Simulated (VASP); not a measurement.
# Te (P3_121) in VASP: further runs

Runs on Te. Level: RPBE. Tasks: single point.

All numbers are computed with VASP 6.6.1; they aren't measurements. Logs are shortened: lines on timing, memory, paths and dates and some standing lists are left out, and cuts for length are marked.

## (1) The cell of the first run

It takes space group P3_121 (No. 152, trigonal). The conventional cell has a = 6.635 Å, b = 6.635 Å, c = 5.856 Å, α = 90.00°, β = 90.00°, γ = 120.00°. Te (site symmetry 2) has 2 Te at 2.80 Å within 3.7 Å.

## (2) Single point, RPBE (74.43 Å³/atom)

INCAR

```
SYSTEM = Te
ALGO = Normal
EDIFF = 1E-6
ENCUT = 500
GGA = RP
GGA_COMPAT = .False.
ISIF = 2
ISMEAR = -1
LASPH = .True.
LCHARG = .False.
LREAL = .False.
LWAVE = .False.
NBANDS = 16
NELM = 120
PREC = Accurate
SIGMA = 0.05
```

KPOINTS

```
k-points
0
Gamma
  5 5 5
  0 0 0
```

POSCAR

```
Te
1.0
    6.6353255362      0.0000000000      0.0000000000
   -3.3176627681      5.7463604768      0.0000000000
    0.0000000000      0.0000000000      5.8561604126
Te
3
Direct
    0.1748769752      1.0000000000      0.3333333333
    1.0000000000      0.1748769752      0.6666666667
    0.8251230248      0.8251230248      0.0000000000
```

Potentials or basis: VASP PAW PBE potentials, release 64 (Te).

The run is started by

```console
cat potpaw_PBE.64/Te/POTCAR > POTCAR
mpirun -np 1 vasp_std > vasp.out
```

OUTCAR:

```text
SYSTEM = Te
   EDIFF = 1E-6
   ENCUT = 500
   GGA = RP
   ISIF = 2
   ISMEAR = -1
   LASPH = .True.
   LREAL = .False.
   NELM = 120
   PREC = Accurate

 ion  position               nearest neighbor table
   1  0.175  0.000  0.333-   3 2.80   2 2.80
   2  0.000  0.175  0.667-   3 2.80   1 2.80
   3  0.825  0.825  0.000-   1 2.80   2 2.80

  LATTYP: Found a hexagonal cell.
 ALAT       =     6.6353255362
 C/A-ratio  =     0.8825731881

  Lattice vectors:

 A1 = (   6.6353255362,   0.0000000000,   0.0000000000)
 A2 = (  -3.3176627681,   5.7463604768,   0.0000000000)
 A3 = (   0.0000000000,   0.0000000000,   5.8561604126)

Analysis of symmetry for initial positions (statically):
=====================================================================
 Subroutine PRICEL returns:
 Original cell was already a primitive cell.

 Routine SETGRP: Setting up the symmetry group for a
 hexagonal supercell.

 Subroutine GETGRP returns: Found  6 space group operations
 (whereof  2 operations were pure point group operations)
 out of a pool of 24 trial point group operations.

The static configuration has the point symmetry C_2 .
 The point group associated with its full space group is D_3 .

Analysis of symmetry for dynamics (positions and initial velocities):
=====================================================================
 Subroutine PRICEL returns:
 Original cell was already a primitive cell.

 Routine SETGRP: Setting up the symmetry group for a
 hexagonal supercell.

 Subroutine GETGRP returns: Found  6 space group operations
 (whereof  2 operations were pure point group operations)
 out of a pool of 24 trial point group operations.

The dynamic configuration has the point symmetry C_2 .
 The point group associated with its full space group is D_3 .

 Subroutine INISYM returns: Found  6 space group operations
 (whereof  2 operations are pure point group operations),
 and found     1 'primitive' translations

----------------------------------------------------------------------------------------

                                     Primitive cell

  volume of cell :     223.2894

  direct lattice vectors                    reciprocal lattice vectors
     6.635325536  0.000000000  0.000000000     0.150708506  0.087011597  0.000000000
    -3.317662768  5.746360477  0.000000000     0.000000000  0.174023193  0.000000000
     0.000000000  0.000000000  5.856160413     0.000000000  0.000000000  0.170760350

  length of vectors
     6.635325536  6.635325536  5.856160413     0.174023193  0.174023193  0.170760350

  position of ions in fractional coordinates (direct lattice)
     0.174876975  0.000000000  0.333333333
     0.000000000  0.174876975  0.666666667
     0.825123025  0.825123025  0.000000000

  ion indices of the primitive-cell ions
   primitive index   ion index
                 1           1
                 2           2
                 3           3

----------------------------------------------------------------------------------------

 KPOINTS: k-points

Automatic generation of k-mesh.
 Grid dimensions read from file:
 generate k-points for:    5    5    5

 Generating k-lattice:

  Cartesian coordinates                     Fractional coordinates (reciprocal lattice)
     0.030141701  0.017402319  0.000000000     0.200000000  0.000000000  0.000000000
     0.000000000  0.034804639  0.000000000     0.000000000  0.200000000  0.000000000
     0.000000000  0.000000000  0.034152070     0.000000000  0.000000000  0.200000000

  Length of vectors
     0.034804639  0.034804639  0.034152070

  Shift w.r.t. Gamma in fractional coordinates (k-lattice)
     0.000000000  0.000000000  0.000000000

 Subroutine IBZKPT returns following result:
 ===========================================

 Found     19 irreducible k-points:

 Following reciprocal coordinates:
            Coordinates               Weight
  0.000000  0.000000  0.000000      1.000000
  0.200000  0.000000  0.000000      6.000000
  0.400000  0.000000  0.000000      6.000000
  0.200000  0.200000  0.000000      6.000000
  0.400000  0.200000  0.000000      6.000000
  0.000000  0.000000  0.200000      2.000000
[... 11 lines left out ...]
  0.200000  0.200000  0.400000     12.000000
  0.400000  0.200000  0.400000     12.000000
   k-points           NKPTS =     19   k-points in BZ     NKDIM =     19   number of bands    NBANDS=     16
   number of dos      NEDOS =    301   number of ions     NIONS =      3
   total plane-waves  NPLWV = 110592
   dimension x,y,z NGX =    48 NGY =   48 NGZ =   48
   dimension x,y,z NGXF=    96 NGYF=   96 NGZF=   96
   ions per type =               3
   NGX,Y,Z   is equivalent  to a cutoff of  12.03, 12.03, 13.63 a.u.
   NGXF,Y,Z  is equivalent  to a cutoff of  24.05, 24.05, 27.25 a.u.
 SYSTEM =  Te
   PREC   = accura    normal or accurate (medium, high low for compatibility)
   ISTART =      0    job   : 0-new  1-cont  2-samecut
   ICHARG =      2    charge: 1-file 2-atom 10-const
   ISPIN  =      1    spin polarized calculation?
   LNONCOLLINEAR =      F non collinear calculations
   LSORBIT =      F    spin-orbit coupling
   LASPH  =      T    aspherical Exc in radial PAW
   ENCUT  =  500.0 eV  36.75 Ry    6.06 a.u.  12.10 12.10 10.68*2*pi/ulx,y,z
   NELM   =    120;   NELMIN=  2; NELMDL= -5     # of ELM steps
   EDIFF  = 0.1E-05   stopping-criterion for ELM
   LREAL  =      F    real-space projection
   EDIFFG = 0.1E-04   stopping-criterion for IOM
   NSW    =      0    number of steps for IOM
   IBRION =     -1    ionic relax: 0-MD 1-quasi-New 2-CG
   NFREE  =      0    steps in history (QN), initial steepest desc. (CG)
   ISIF   =      2    stress and relaxation
   ISYM   =      2    0-nonsym 1-usesym 2-fastsym
   POTIM  = 0.5000    time-step for ionic-motion
   TEBEG  =    0.0;   TEEND  =   0.0 temperature during run
   PSTRESS=    0.0 pullay stress
   NELECT =      18.0000    total number of electrons
   NUPDOWN=      -1.0000    fix difference up-down
   EMIN   =  10.00;   EMAX   =-10.00  energy-range for DOS
   EFERMI =   0.00;   METHOD = LEGACY
   ISMEAR =    -1;   SIGMA  =   0.05  broadening in eV -4-tet -1-fermi 0-gaus
   EFERMI_NEDOS =   21; number of points for ismear=-14 and -15
   IALGO  =     38    algorithm
   IMIX   =      4    mixing-type and parameters
     AMIX     =   0.40;   BMIX     =  1.00
     AMIX_MAG =   1.60;   BMIX_MAG =  1.00
  volume/ion in A,a.u.               =      74.43       502.28
  Fermi-wavevector in a.u.,A,eV,Ry     =   0.707201  1.336416  6.804730  0.500134
  Thomas-Fermi vector in A             =   1.793186
   LORBIT       =      0    0 simple, 1 ext, 2 COOP (PROOUT), +10 PAW based schemes
   GGA     = RP    functional components
   LHFCALC =     F    Hartree Fock is set to
   AEXX    =    0.0000 exact exchange contribution
   IVDW    =     0    specifies the selected vdW correction
   LEPSILON=     F    determine dielectric tensor
   LRPA    =     F    only Hartree local field effects (RPA)
 non-spin polarized calculation
  energy-cutoff  :      500.00
  volume of cell :      223.29
 maximum number of plane-waves:      5698
   NGX = 25   NGY = 25   NGZ = 21

 number of electron      18.0000002 magnetization

 Free energy of the ion-electron system (eV)
  ---------------------------------------------------
  ext. energy  EPLUGINS =         0.00000000
  ---------------------------------------------------
  free energy    TOTEN  =        -8.47134770 eV

  energy without entropy =       -8.47134750  energy(sigma->0) =       -8.47134760

 E-fermi :   0.1966     XC(G=0):  -5.4070

 val. band max:       -0.5775775984   @ k =   0.4000   0.2000   0.4000
 cond. band min:       0.9577273567   @ k =   0.4000   0.2000   0.4000
 fundamental gap:      1.5353049551
 Fermi energy:         0.1965913209

 k-point     1 :       0.0000    0.0000    0.0000
  band No.  band energies     occupation
      1     -12.4803      2.00000
      2      -9.8640      2.00000
      3      -9.8640      2.00000
      4      -3.4341      2.00000
      5      -3.4341      2.00000
      6      -2.5040      2.00000
[... 8 lines left out ...]
     15       5.6076      0.00000
     16       6.2435      0.00000

 k-point     2 :       0.2000    0.0000    0.0000
  band No.  band energies     occupation
      1     -12.4747      2.00000
      2      -9.8735      2.00000
      3      -9.8656      2.00000
      4      -3.4608      2.00000
      5      -3.4526      2.00000
      6      -2.4530      2.00000
[... 8 lines left out ...]
     15       5.7338      0.00000
     16       6.2814      0.00000

 k-point     3 :       0.4000    0.0000    0.0000
  band No.  band energies     occupation
      1     -12.4655      2.00000
      2      -9.8889      2.00000
      3      -9.8681      2.00000
      4      -3.4998      2.00000
      5      -3.4803      2.00000
      6      -2.3494      2.00000
[... 8 lines left out ...]
     15       5.6686      0.00000
     16       6.1394      0.00000

 k-point     4 :       0.2000    0.2000    0.0000
  band No.  band energies     occupation
      1     -12.4673      2.00000
      2      -9.8832      2.00000
      3      -9.8704      2.00000
      4      -3.4894      2.00000
      5      -3.4787      2.00000
      6      -2.3692      2.00000
[... 8 lines left out ...]
     15       5.7408      0.00000
     16       6.2275      0.00000
[... 229 lines left out ...]
 k-point    17 :       0.0000    0.4000    0.4000
  band No.  band energies     occupation
      1     -11.9644      2.00000
      2     -11.3808      2.00000
      3      -8.7774      2.00000
      4      -4.0466      2.00000
      5      -3.3229      2.00000
      6      -2.9710      2.00000
[... 8 lines left out ...]
     15       5.7436      0.00000
     16       5.8597      0.00000

 k-point    18 :       0.2000    0.2000    0.4000
  band No.  band energies     occupation
      1     -11.9658      2.00000
      2     -11.3816      2.00000
      3      -8.7726      2.00000
      4      -4.0397      2.00000
      5      -3.3129      2.00000
      6      -2.9653      2.00000
[... 8 lines left out ...]
     15       5.5599      0.00000
     16       6.1624      0.00000

 k-point    19 :       0.4000    0.2000    0.4000
  band No.  band energies     occupation
      1     -11.9621      2.00000
      2     -11.3794      2.00000
      3      -8.7852      2.00000
      4      -4.0549      2.00000
      5      -3.3448      2.00000
      6      -2.9832      2.00000
[... 8 lines left out ...]
     15       5.7096      0.00000
     16       6.1185      0.00000

------------------------ aborting loop because EDIFF is reached ----------------------------------------

  FORCE on cell =-STRESS in cart. coord.  units (eV):
  Direction    XX          YY          ZZ          XY          YZ          ZX
  --------------------------------------------------------------------------------------
  -------------------------------------------------------------------------------------
  Total       -0.5902085     -0.5902085     -1.3028240      0.0000000     -0.0000000      0.0000000
  in kB       -4.2349472     -4.2349472     -9.3482057      0.0000000     -0.0000000      0.0000000
  external PRESSURE =      -5.9393667 kB  Pullay stress =       0.0000000 kB

 VOLUME and BASIS-vectors are now :
 -----------------------------------------------------------------------------
  energy-cutoff  :      500.00
  volume of cell :      223.29
      direct lattice vectors                 reciprocal lattice vectors
     6.635325536  0.000000000  0.000000000     0.150708506  0.087011597  0.000000000
    -3.317662768  5.746360477  0.000000000     0.000000000  0.174023193  0.000000000
     0.000000000  0.000000000  5.856160413     0.000000000  0.000000000  0.170760350

 POSITION                                       TOTAL-FORCE (eV/Angst)
 -----------------------------------------------------------------------------------
      1.16037      0.00000      1.95205        -0.318899      0.000000      0.000000
     -0.58018      1.00491      3.90411         0.159449     -0.276174     -0.000000
      2.73748      4.74145      0.00000         0.159449      0.276174     -0.000000
 -----------------------------------------------------------------------------------
    total drift:                               -0.000000     -0.000000      0.000000

  FREE ENERGIE OF THE ION-ELECTRON SYSTEM (eV)
  ---------------------------------------------------
  free  energy   TOTEN  =        -8.4713477002 eV

  energy  without entropy=       -8.4713474955  energy(sigma->0) =       -8.47134760
```

It took 1.7 min on 1 thread of Intel Xeon 8259CL, shared host; peak memory 0.31 GiB.

Results:

| Property | Result |
| --- | --- |
| Free energy | -8.4713 eV |
| Pressure | -0.6 GPa |
| Largest force | 0.319 eV/Å |
| Band gap on the k mesh | 1.54 eV |

Forces in eV/Å, atoms in the order of the input:
```
Te  -0.319  0.000  0.000
Te   0.159 -0.276  0.000
Te   0.159  0.276  0.000
```

Stress tensor (GPa, compression positive):
```
-0.42  0.00  0.00
 0.00 -0.42  0.00
 0.00  0.00 -0.93
```

Caveat: the PAW data sets were made with another functional, which shifts forces and pressure a little; spin-orbit coupling is left out, which moves the levels of the heavy elements; this functional lacks dispersion, which binds layers or chains, so the pressure and a relaxed spacing across them are unreliable.

## (3) Single point, RPBE (77.29 Å³/atom)

This run uses another cell than the first one, of 77.29 Å³/atom.

INCAR

```
SYSTEM = Te
  ALGO = Normal
  EDIFF = 1E-6
  ENCUT = 500
  GGA = RP
  GGA_COMPAT = .False.
  ISIF = 2
  ISMEAR = -1
  LASPH = .True.
  LCHARG = .False.
  LREAL = .False.
  LWAVE = .False.
  NBANDS = 16
  NELM = 120
  PREC = Accurate
  SIGMA = 0.05
```

KPOINTS is that of step 2.

POSCAR

```
Te
1.0
    6.7193259161      0.0000000000      0.0000000000
   -3.3596629580      5.8191069396      0.0000000000
    0.0000000000      0.0000000000      5.9302968956
Te
3
Direct
    0.1748769752      1.0000000000      0.3333333333
    1.0000000000      0.1748769752      0.6666666667
    0.8251230248      0.8251230248      0.0000000000
```

Potentials or basis: VASP PAW PBE potentials, release 64 (Te).

The run is started by

```console
cat potpaw_PBE.64/Te/POTCAR > POTCAR
mpirun -np 1 vasp_std > vasp.out
```

OUTCAR:

```text
SYSTEM = Te
   EDIFF = 1E-6
   ENCUT = 500
   GGA = RP
   ISIF = 2
   ISMEAR = -1
   LASPH = .True.
   LREAL = .False.
   NELM = 120
   PREC = Accurate

 ion  position               nearest neighbor table
   1  0.175  0.000  0.333-   3 2.84   2 2.84
   2  0.000  0.175  0.667-   3 2.84   1 2.84
   3  0.825  0.825  0.000-   2 2.84   1 2.84

  LATTYP: Found a hexagonal cell.
 ALAT       =     6.7193259161
 C/A-ratio  =     0.8825731881

[... 547 lines left out ...]

  FORCE on cell =-STRESS in cart. coord.  units (eV):
  Direction    XX          YY          ZZ          XY          YZ          ZX
  --------------------------------------------------------------------------------------
  -------------------------------------------------------------------------------------
  Total       -1.1645085     -1.1645085     -2.4050896     -0.0000000     -0.0000000      0.0000000
  in kB       -8.0462728     -8.0462728    -16.6181761     -0.0000000     -0.0000000      0.0000000
  external PRESSURE =     -10.9035739 kB  Pullay stress =       0.0000000 kB

 VOLUME and BASIS-vectors are now :
 -----------------------------------------------------------------------------
  energy-cutoff  :      500.00
  volume of cell :      231.88
      direct lattice vectors                 reciprocal lattice vectors
     6.719325916  0.000000000  0.000000000     0.148824452  0.085923838  0.000000000
    -3.359662958  5.819106940  0.000000000     0.000000000  0.171847675  0.000000000
     0.000000000  0.000000000  5.930296896     0.000000000  0.000000000  0.168625622

 POSITION                                       TOTAL-FORCE (eV/Angst)
 -----------------------------------------------------------------------------------
      1.17506      0.00000      1.97677        -0.625933     -0.000000     -0.000000
     -0.58753      1.01763      3.95353         0.312966     -0.542074     -0.000000
      2.77214      4.80148      0.00000         0.312966      0.542074      0.000000
 -----------------------------------------------------------------------------------
    total drift:                               -0.000000     -0.000000      0.000000

  FREE ENERGIE OF THE ION-ELECTRON SYSTEM (eV)
  ---------------------------------------------------
  free  energy   TOTEN  =        -8.4257979539 eV

  energy  without entropy=       -8.4257975093  energy(sigma->0) =       -8.42579773
```

OSZICAR:

```text
N       E                     dE             d eps       ncg     rms          rms(c)
DAV:   1     0.828325798814E+02    0.82833E+02   -0.55339E+03   608   0.793E+02
DAV:   2    -0.110223068278E+01   -0.83935E+02   -0.80237E+02   808   0.121E+02
DAV:   3    -0.832350554138E+01   -0.72213E+01   -0.71961E+01   744   0.410E+01
DAV:   4    -0.851396855895E+01   -0.19046E+00   -0.19045E+00   936   0.782E+00
DAV:   5    -0.851578761878E+01   -0.18191E-02   -0.18191E-02   856   0.851E-01    0.783E+00
DAV:   6    -0.845237288425E+01    0.63415E-01   -0.42569E-02   800   0.105E+00    0.503E+00
DAV:   7    -0.842613788189E+01    0.26235E-01   -0.10765E-01   696   0.169E+00    0.366E-01
DAV:   8    -0.842560499948E+01    0.53288E-03   -0.84667E-03   760   0.501E-01    0.123E-01
DAV:   9    -0.842579624663E+01   -0.19125E-03   -0.91871E-04   696   0.204E-01    0.506E-02
DAV:  10    -0.842580073395E+01   -0.44873E-05   -0.18989E-04   776   0.963E-02    0.216E-02
DAV:  11    -0.842579811693E+01    0.26170E-05   -0.36980E-05   680   0.459E-02    0.713E-03
DAV:  12    -0.842579795386E+01    0.16306E-06   -0.41429E-06   808   0.169E-02
   1 F= -.84257980E+01 E0= -.84257977E+01  d E =-.444593E-06
```

stdout:

```text
POSCAR found type information on POSCAR Te
 POSCAR found :  1 types and       3 ions
 scaLAPACK will be used
 -----------------------------------------------------------------------------
|                                                                             |
|                                                                             |
|     You enforced a specific xc type in the INCAR file but a different       |
|     I HOPE YOU KNOW WHAT YOU ARE DOING!                                     |
|                                                                             |
 -----------------------------------------------------------------------------

 LDA part: xc-table for (Slater+PW92), standard interpolation
 POSCAR, INCAR and KPOINTS ok, starting setup
 FFT: planning ... GRIDC
 FFT: planning ... GRID_SOFT
 FFT: planning ... GRID
 WAVECAR not read
 entering main loop
```

It took 1.9 min on 1 thread of Intel Xeon 8259CL, shared host; peak memory 0.34 GiB.

Results:

```yaml
Free_energy: -8.4258 eV
Pressure: -1.1 GPa
Largest_force: 0.626 eV/Å
Band_gap_on_the_k_mesh: 1.46 eV
```

Forces on the atoms (eV/Å):
```
Te  -0.626  0.000  0.000
Te   0.313 -0.542  0.000
Te   0.313  0.542  0.000
```

Stress tensor (GPa, compression positive):
```
-0.80  0.00  0.00
 0.00 -0.80  0.00
 0.00  0.00 -1.66
```

Caveat: the PAW data sets were made with another functional, which shifts forces and pressure a little; spin-orbit coupling is left out, which moves the levels of the heavy elements; this functional lacks dispersion, which binds layers or chains, so the pressure and a relaxed spacing across them are unreliable. A k mesh can miss the band edges.

(Part 1 of 2 ends here.)
